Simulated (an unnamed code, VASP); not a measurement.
# Two plane-wave programs on Al

```
Al
1.0
     0.00000    1.99161    1.99161
     1.99161    0.00000    1.99161
     1.99161    1.99161    0.00000
Al
1
Direct
  0.00000 0.00000 0.00000
```

Alike in both runs: task single point; functional LDA; k mesh 14 × 14 × 14; no spin polarisation.

```csv
,VASP,unnamed code
version,VASP 6.6.1,unnamed code
potentials or method,"VASP PAW LDA potentials, release 64 (Al), cutoff 520 eV","plane waves (420 eV) with PAW, scalar-relativistic"
occupations,"methfessel-paxton of order 1, width 0.2 eV","cold, width 0.2 eV"
valence electrons in the cell,3,3
```

```csv
,VASP,unnamed code,unnamed code less VASP
pressure (GPa),-0.2,-0.2,-0.05
```

LDA's correlation is that of Perdew and Zunger in VASP and of Perdew and Wang (1992) in the unnamed code.

Cost of the runs:

|  | VASP | unnamed code |
| --- | --- | --- |
| wall time | not given | 0.48 s |
| run on | 1 core | 2 threads |
| processor | AMD EPYC 9R45 (Zen 5) | Arm Neoverse V1 |
| launch command | `mpirun -np 1 vasp_std > vasp.out` | `dft run input.yaml --threads 2 --pin off --max-ram 5120MiB --backend cpu --events-out ev --progress --plain --runs-dir out` |

Each run was timed once on a host shared with other jobs, which can slow it. A time includes anything else that the run computed. The unnamed code was a development build. These times show the scale of the cost.
